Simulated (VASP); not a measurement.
# Al: single point with r2SCAN

Crystal: Al.

```
Al
1.0
     3.84928    0.00000    0.00036
     0.00000    3.84928    0.00000
    -1.92445    0.00000    2.09080
Al
2
Cartesian
  0.0000 0.0000 0.0000
  1.9246 1.9246 0.0002
```

```json
{"Program": "VASP 6.6.1", "Task": "single point", "Functional": "r2SCAN", "Potentials or basis": "VASP PAW PBE potentials, release 64 (Al)", "Cutoff": "520 eV", "k mesh": "9 × 9 × 16", "Occupations": "gaussian, width 0.1 eV", "Spin": "no spin polarisation", "Dipole correction": "no", "Further INCAR settings": "ALGO = Normal; EDIFF = 1e-06; NBANDS = 10; ISYM = 0"}
```

```
Pressure               : 3.0 GPa
Band gap on the k mesh : zero (bands 3 and 4 overlap by 11.39 eV)
```

Stress tensor (GPa, compression positive):
```
 4.61  0.00 -0.01
 0.00  4.81  0.00
-0.01  0.00 -0.36
```

Levels at points of the mesh, in eV from the Fermi level:
```tsv
k point	band 1	band 2	band 3	band 4	band 5	band 6
(0.00, 0.00, 0.00)	-12.30	-2.85	-1.10	5.20	5.52	6.13
(0.00, 0.00, 0.50)	-4.16	-2.86	-2.85	-1.10	5.20	5.52
```

Run time: 7.5 min on 1 thread of Intel(R) Xeon(R) Platinum 8488C (Sapphire Rapids), on a shared host, peak memory 0.28 GiB.

Caveat: the stress differs along the axes, from -0 to 5 GPa; the PAW data sets were made with another functional, which shifts forces and pressure a little.
